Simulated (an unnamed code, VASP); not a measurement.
GeSe: VASP beside the unnamed code

```
Ge Se
1.0
    11.30690    0.00000    0.00000
     0.00000    3.89068    0.00000
     0.00000    0.00000    4.51027
Ge Se
4 4
Direct
  0.12940 0.75000 0.88170
  0.62940 0.75000 0.61830
  0.37060 0.25000 0.38170
  0.87060 0.25000 0.11830
  0.85268 0.75000 0.50074
  0.35268 0.75000 0.99926
  0.64732 0.25000 0.00074
  0.14732 0.25000 0.49926
```

Alike in both runs: functional PBE; k mesh 2 × 6 × 6; no spin polarisation.

The unnamed code relaxed the structure, and its values are those at the end. VASP's run is a single point on that final structure, the one shown.

|  | VASP | unnamed code |
| --- | --- | --- |
| version | VASP 6.6.1 | unnamed code |
| potentials or method | VASP PAW PBE potentials, release 64 (Ge_d, Se), cutoff 500 eV | plane waves, PAW |
| occupations | gaussian, width 0.01 eV | fixed |
| valence electrons in the cell | 80 | 120 |

```csv
,VASP,unnamed code,unnamed code less VASP
gap on the k mesh at the Fermi level (eV),0.85,0.86,+0.007
pressure (GPa),0.0,0.0,-0.02
rms of the force components (eV/Å),0.010,0.000,-0.0097
```

VASP's potentials hold 80 valence electrons a cell and the unnamed code's 120, so a difference there can come from the potentials and not from the codes.
